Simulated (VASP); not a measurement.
# MoS2: single point with LDA

MoS2:

```
Mo S
1.0
     3.18445    0.00000    0.00000
    -1.59222    2.75781    0.00000
     0.00000    0.00000   12.99058
Mo S
2 4
Direct
  0.66667 0.33333 0.25000
  0.33333 0.66667 0.75000
  0.66667 0.33333 0.63181
  0.33333 0.66667 0.36819
  0.66667 0.33333 0.86819
  0.33333 0.66667 0.13181
```

This cell differs from its parent crystal: strained cell.

```json
{
 "Program": "VASP 6.6.1",
 "Task": "single point",
 "Functional": "LDA",
 "Potentials or basis": "VASP PAW LDA potentials, release 64 (Mo_sv, S)",
 "Cutoff": "500 eV",
 "k mesh": "12 × 12 × 2",
 "Occupations": "gaussian, width 0.02 eV",
 "Spin": "no spin polarisation"
}
```

```yaml
Pressure: -4.1 GPa
Largest_force: 0.016 eV/Å
Band_gap_on_the_k_mesh: 0.97 eV (least direct gap 1.59 eV)
```

Forces on the atoms (eV/Å):
```
Mo   0.000  0.000  0.000
Mo   0.000  0.000  0.000
S    0.000  0.000 -0.016
S    0.000  0.000  0.016
S    0.000  0.000  0.016
S    0.000  0.000 -0.016
```

Stress tensor (GPa, compression positive):
```
-5.36  0.00  0.00
 0.00 -5.36  0.00
 0.00  0.00 -1.54
```

Levels at points of the mesh, in eV from the valence-band top:
| k point | band 23 | band 24 | band 25 | band 26 | band 27 | band 28 | band 29 | band 30 |
| --- | --- | --- | --- | --- | --- | --- | --- | --- |
| (0.00, 0.00, 0.00) | -2.21 | -1.42 | -0.92 | 0.00 | 2.16 | 2.16 | 2.17 | 2.17 |
| (0.50, 0.00, 0.00) | -1.68 | -1.59 | -1.28 | -1.21 | 1.59 | 1.61 | 2.06 | 2.22 |
| (0.00, 0.00, 0.50) | -2.22 | -2.22 | -0.27 | -0.27 | 2.16 | 2.16 | 2.16 | 2.16 |
| (0.50, 0.00, 0.50) | -1.64 | -1.64 | -1.24 | -1.24 | 1.60 | 1.60 | 2.14 | 2.14 |

It took 2.9 min on 1 thread of Intel Xeon 8481C (shared host), peak memory 0.25 GiB.

Caveat: the cell differs from its parent crystal (strained cell); the cell stands under tension. A k mesh can miss the band edges.
